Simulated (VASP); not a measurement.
# Zr2S2 in VASP: single point with PBE

Aim: the single point of Zr2S2 with PBE.

All numbers are computed with VASP 6.6.1; they aren't measurements. Logs are shortened: lines on timing, memory, paths and dates and some standing lists are left out, and cuts for length are marked.

**1. The cell of the first run**

The cell holds a cluster in a box, 4 atoms: a = 11.100 Å, b = 11.400 Å, c = 9.100 Å, α = 90.00°, β = 90.00°, γ = 90.00°.

**2. Single point, PBE, collinear spin**

The input, INCAR:

```
SYSTEM = ZrS
PREC = Accurate ; ENCUT = 520
EDIFF = 1E-7 ; ISMEAR = 0
SIGMA = 0.05 ; LREAL = .False.
LASPH = .True. ; NELM = 150
ALGO = Normal ; ISIF = 2
LWAVE = .False. ; LCHARG = .True.
ISPIN = 2 ; MAGMOM = 1.2 1.2 0.4 0.4
LORBIT = 11 ; LMAXMIX = 4
GGA = PE ; LELF = .True.
LVHAR = .True. ; NBANDS = 30
```

The input, KPOINTS:

```
Automatic mesh
0
Gamma
  1 1 1
  0 0 0
```

The input, POSCAR:

```
ZrS
1.0
   11.1000000000      0.0000000000      0.0000000000
    0.0000000000     11.4000000000      0.0000000000
    0.0000000000      0.0000000000      9.1000000000
Zr S
2 2
Direct
    0.4258345748      0.4317318818      0.4369536954
    0.5851442638      0.5895693284      0.4565215475
    0.6227818020      0.3913707935      0.5358177027
    0.3842472509      0.6185523897      0.5496537159
```

Potentials or basis: VASP PAW PBE potentials, release 64 (Zr_sv, S).

Run with:

```bash
$ cat potpaw_PBE.64/Zr_sv/POTCAR potpaw_PBE.64/S/POTCAR > POTCAR
$ mpirun -np 1 vasp_gam > vasp.out
```

OUTCAR:

```text
SYSTEM = ZrS
   PREC = Accurate
   ENCUT = 520
   EDIFF = 1E-7
   ISMEAR = 0
   LREAL = .False.
   LASPH = .True.
   NELM = 150
   ISIF = 2
   ISPIN = 2
   LORBIT = 11
   GGA = PE

 ion  position               nearest neighbor table
   1  0.426  0.432  0.437-   3 2.41   4 2.41   2 2.53
   2  0.585  0.590  0.457-   4 2.41   3 2.41   1 2.53
   3  0.623  0.391  0.536-   1 2.41   2 2.41
   4  0.384  0.619  0.550-   2 2.41   1 2.41

  LATTYP: Found a simple orthorhombic cell.
 ALAT       =     9.1000000000
 B/A-ratio  =     1.2197802198
 C/A-ratio  =     1.2527472527

  Lattice vectors:

 A1 = (   0.0000000000,   0.0000000000,   9.1000000000)
 A2 = (  11.1000000000,   0.0000000000,   0.0000000000)
 A3 = (   0.0000000000,  11.4000000000,   0.0000000000)

Analysis of symmetry for initial positions (statically):
=====================================================================
 Subroutine PRICEL returns:
 Original cell was already a primitive cell.

 Routine SETGRP: Setting up the symmetry group for a
 simple orthorhombic supercell.

 Subroutine GETGRP returns: Found  1 space group operations
 (whereof  1 operations were pure point group operations)
 out of a pool of  8 trial point group operations.

The static configuration has the point symmetry C_1 .

Analysis of symmetry for dynamics (positions and initial velocities):
=====================================================================
 Subroutine PRICEL returns:
 Original cell was already a primitive cell.

 Routine SETGRP: Setting up the symmetry group for a
 simple orthorhombic supercell.

 Subroutine GETGRP returns: Found  1 space group operations
 (whereof  1 operations were pure point group operations)
 out of a pool of  8 trial point group operations.

The dynamic configuration has the point symmetry C_1 .

Analysis of structural, dynamic, and magnetic symmetry:
=====================================================================
 Subroutine PRICEL returns:
 Original cell was already a primitive cell.

 Routine SETGRP: Setting up the symmetry group for a
 simple orthorhombic supercell.

 Subroutine GETGRP returns: Found  1 space group operations
 (whereof  1 operations were pure point group operations)
 out of a pool of  8 trial point group operations.

The overall configuration has the point symmetry C_1 .

 Subroutine INISYM returns: Found  1 space group operations
 (whereof  1 operations are pure point group operations),
 and found     1 'primitive' translations

----------------------------------------------------------------------------------------

                                     Primitive cell

  volume of cell :    1151.5140

  direct lattice vectors                    reciprocal lattice vectors
    11.100000000  0.000000000  0.000000000     0.090090090  0.000000000  0.000000000
     0.000000000 11.400000000  0.000000000     0.000000000  0.087719298  0.000000000
     0.000000000  0.000000000  9.100000000     0.000000000  0.000000000  0.109890110

  length of vectors
    11.100000000 11.400000000  9.100000000     0.090090090  0.087719298  0.109890110

  position of ions in fractional coordinates (direct lattice)
     0.425834575  0.431731882  0.436953695
     0.585144264  0.589569328  0.456521548
     0.622781802  0.391370794  0.535817703
     0.384247251  0.618552390  0.549653716

  ion indices of the primitive-cell ions
   primitive index   ion index
                 1           1
                 2           2
                 3           3
                 4           4

----------------------------------------------------------------------------------------

 KPOINTS: Automatic mesh

Automatic generation of k-mesh.
 Grid dimensions read from file:
 generate k-points for:    1    1    1

 Generating k-lattice:

  Cartesian coordinates                     Fractional coordinates (reciprocal lattice)
     0.090090090  0.000000000  0.000000000     1.000000000  0.000000000  0.000000000
     0.000000000  0.087719298  0.000000000     0.000000000  1.000000000  0.000000000
     0.000000000  0.000000000  0.109890110     0.000000000  0.000000000  1.000000000

  Length of vectors
     0.090090090  0.087719298  0.109890110

  Shift w.r.t. Gamma in fractional coordinates (k-lattice)
     0.000000000  0.000000000  0.000000000

 Subroutine IBZKPT returns following result:
 ===========================================

 Found      1 irreducible k-points:

 Following reciprocal coordinates:
            Coordinates               Weight
  0.000000  0.000000  0.000000      1.000000
   k-points           NKPTS =      1   k-points in BZ     NKDIM =      1   number of bands    NBANDS=     30
   number of dos      NEDOS =    301   number of ions     NIONS =      4
   total plane-waves  NPLWV = 529200
   dimension x,y,z NGX =    84 NGY =   90 NGZ =   70
   dimension x,y,z NGXF=   168 NGYF=  180 NGZF=  140
   ions per type =               2   2
   NGX,Y,Z   is equivalent  to a cutoff of  12.58, 13.12, 12.79 a.u.
   NGXF,Y,Z  is equivalent  to a cutoff of  25.16, 26.25, 25.58 a.u.
 SYSTEM =  ZrS
   PREC   = accura    normal or accurate (medium, high low for compatibility)
   ISTART =      0    job   : 0-new  1-cont  2-samecut
   ICHARG =      2    charge: 1-file 2-atom 10-const
   ISPIN  =      2    spin polarized calculation?
   LNONCOLLINEAR =      F non collinear calculations
   LSORBIT =      F    spin-orbit coupling
   LASPH  =      T    aspherical Exc in radial PAW
   ENCUT  =  520.0 eV  38.22 Ry    6.18 a.u.  20.64 21.20 16.92*2*pi/ulx,y,z
   NELM   =    150;   NELMIN=  2; NELMDL= -5     # of ELM steps
   EDIFF  = 0.1E-06   stopping-criterion for ELM
   LREAL  =      F    real-space projection
   EDIFFG = 0.1E-05   stopping-criterion for IOM
   NSW    =      0    number of steps for IOM
   IBRION =     -1    ionic relax: 0-MD 1-quasi-New 2-CG
   NFREE  =      0    steps in history (QN), initial steepest desc. (CG)
   ISIF   =      2    stress and relaxation
   ISYM   =      2    0-nonsym 1-usesym 2-fastsym
   POTIM  = 0.5000    time-step for ionic-motion
   TEBEG  =    0.0;   TEEND  =   0.0 temperature during run
   PSTRESS=    0.0 pullay stress
   NELECT =      36.0000    total number of electrons
   NUPDOWN=      -1.0000    fix difference up-down
   EMIN   =  10.00;   EMAX   =-10.00  energy-range for DOS
   EFERMI =   0.00;   METHOD = LEGACY
   ISMEAR =     0;   SIGMA  =   0.05  broadening in eV -4-tet -1-fermi 0-gaus
   EFERMI_NEDOS =   21; number of points for ismear=-14 and -15
   IALGO  =     38    algorithm
   IMIX   =      4    mixing-type and parameters
     AMIX     =   0.40;   BMIX     =  1.00
     AMIX_MAG =   1.60;   BMIX_MAG =  1.00
  volume/ion in A,a.u.               =     287.88      1942.70
  Fermi-wavevector in a.u.,A,eV,Ry     =   0.515726  0.974581  3.618790  0.265974
  Thomas-Fermi vector in A             =   1.531311
   LORBIT       =     11    0 simple, 1 ext, 2 COOP (PROOUT), +10 PAW based schemes
   GGA     = PE    functional components
   LHFCALC =     F    Hartree Fock is set to
   AEXX    =    0.0000 exact exchange contribution
   IVDW    =     0    specifies the selected vdW correction
   LEPSILON=     F    determine dielectric tensor
   LRPA    =     F    only Hartree local field effects (RPA)
 spin polarized calculation
 Gauss-broadening in eV      SIGMA  =   0.05
  energy-cutoff  :      520.00
  volume of cell :     1151.51
 maximum number of plane-waves:     15494
 NGX is ok and might be reduce to    84
   NGX = 41   NGY = 43   NGZ = 33

 number of electron      36.0000001 magnetization      -0.0000057

 number of electron      36.0000001 magnetization       0.0000022

 Free energy of the ion-electron system (eV)
  ---------------------------------------------------
  ext. energy  EPLUGINS =         0.00000000
  ---------------------------------------------------
  free energy    TOTEN  =       -24.08581618 eV

  energy without entropy =      -24.08581618  energy(sigma->0) =      -24.08581618

 E-fermi :  -2.7008     XC(G=0):  -1.8763

 val. band max:       -2.9312680133   @ k =   0.0000   0.0000   0.0000
 cond. band min:      -1.8002748360   @ k =   0.0000   0.0000   0.0000
 fundamental gap:      1.1309931773
 Fermi energy:        -2.7008450783

 spin component 1

 k-point     1 :       0.0000    0.0000    0.0000
  band No.  band energies     occupation
      1     -52.0528      1.00000
      2     -51.7829      1.00000
      3     -30.7050      1.00000
      4     -30.3414      1.00000
      5     -30.1940      1.00000
      6     -30.0408      1.00000
      7     -30.0052      1.00000
      8     -29.0233      1.00000
      9     -15.1826      1.00000
     10     -15.0686      1.00000
     11      -6.3486      1.00000
     12      -6.2010      1.00000
     13      -6.1468      1.00000
     14      -5.8979      1.00000
     15      -5.6430      1.00000
     16      -5.3391      1.00000
     17      -3.2373      1.00000
     18      -2.9313      1.00000
     19      -1.8003      0.00000
     20      -1.6979      0.00000
     21      -1.6868      0.00000
     22      -1.1486      0.00000
     23      -0.9543      0.00000
     24      -0.8271      0.00000
     25      -0.6183      0.00000
     26      -0.4471      0.00000
     27      -0.3852      0.00000
     28       0.4614      0.00000
     29       0.7443      0.00000
     30       0.8100      0.00000
 Fermi energy:        -2.7008450783

 spin component 2

 k-point     1 :       0.0000    0.0000    0.0000
  band No.  band energies     occupation
      1     -52.0528      1.00000
      2     -51.7829      1.00000
      3     -30.7050      1.00000
      4     -30.3414      1.00000
      5     -30.1940      1.00000
      6     -30.0408      1.00000
      7     -30.0052      1.00000
      8     -29.0233      1.00000
      9     -15.1826      1.00000
     10     -15.0686      1.00000
     11      -6.3486      1.00000
     12      -6.2010      1.00000
     13      -6.1468      1.00000
     14      -5.8979      1.00000
     15      -5.6430      1.00000
     16      -5.3391      1.00000
     17      -3.2373      1.00000
     18      -2.9313      1.00000
     19      -1.8003      0.00000
     20      -1.6979      0.00000
     21      -1.6868      0.00000
     22      -1.1486      0.00000
     23      -0.9543      0.00000
     24      -0.8271      0.00000
     25      -0.6183      0.00000
     26      -0.4471      0.00000
     27      -0.3853      0.00000
     28       0.4614      0.00000
     29       0.7443      0.00000
     30       0.8101      0.00000

------------------------ aborting loop because EDIFF is reached ----------------------------------------

  FORCE on cell =-STRESS in cart. coord.  units (eV):
  Direction    XX          YY          ZZ          XY          YZ          ZX
  --------------------------------------------------------------------------------------
  -------------------------------------------------------------------------------------
  Total       -0.0429058     -0.0393715     -0.2315812      0.0438071      0.0103728      0.0128311
  in kB       -0.0596977     -0.0547802     -0.3222142      0.0609517      0.0144323      0.0178528
  external PRESSURE =      -0.1455641 kB  Pullay stress =       0.0000000 kB

 VOLUME and BASIS-vectors are now :
 -----------------------------------------------------------------------------
  energy-cutoff  :      520.00
  volume of cell :     1151.51
      direct lattice vectors                 reciprocal lattice vectors
    11.100000000  0.000000000  0.000000000     0.090090090  0.000000000  0.000000000
     0.000000000 11.400000000  0.000000000     0.000000000  0.087719298  0.000000000
     0.000000000  0.000000000  9.100000000     0.000000000  0.000000000  0.109890110

 POSITION                                       TOTAL-FORCE (eV/Angst)
 -----------------------------------------------------------------------------------
      4.72676      4.92174      3.97628        -0.021876     -0.020417     -0.004482
      6.49510      6.72109      4.15435         0.024314      0.022344      0.009964
      6.91288      4.46163      4.87594        -0.002330      0.000709     -0.002409
      4.26514      7.05150      5.00185        -0.000108     -0.002636     -0.003073
 -----------------------------------------------------------------------------------
    total drift:                                0.000217      0.000139      0.000071

  FREE ENERGIE OF THE ION-ELECTRON SYSTEM (eV)
  ---------------------------------------------------
  free  energy   TOTEN  =       -24.0858161801 eV

  energy  without entropy=      -24.0858161801  energy(sigma->0) =      -24.08581618

 total charge

# of ion       s       p       d       tot
------------------------------------------
    1        2.223   5.913   1.894  10.031
    2        2.223   5.913   1.894  10.031
    3        1.351   2.379   0.000   3.731
    4        1.351   2.379   0.000   3.730
--------------------------------------------------
tot          7.150  16.585   3.789  27.523

 magnetization (x)

# of ion       s       p       d       tot
------------------------------------------
    1        0.000   0.000  -0.000  -0.000
    2       -0.000   0.000  -0.000  -0.000
    3       -0.000  -0.000   0.000  -0.000
    4       -0.000  -0.000   0.000  -0.000
--------------------------------------------------
tot         -0.000  -0.000  -0.000  -0.000
```

It took 5 min on 1 thread of Intel Xeon Platinum 8488C (Sapphire Rapids), shared host; peak memory 1.2 GiB.

Results:

* Free energy: -24.0858 eV
* Largest force: 0.034 eV/Å
* Gap between the frontier levels: 1.13 eV
* Net moment: 0.00 μB per cell
* Valence electrons inside the program's atomic spheres: Zr 10.03; S 3.73

Forces in eV/Å, atoms in the order of the input:
```
Zr  -0.022 -0.020 -0.004
Zr   0.024  0.022  0.010
S   -0.002  0.001 -0.002
S    0.000 -0.003 -0.003
```
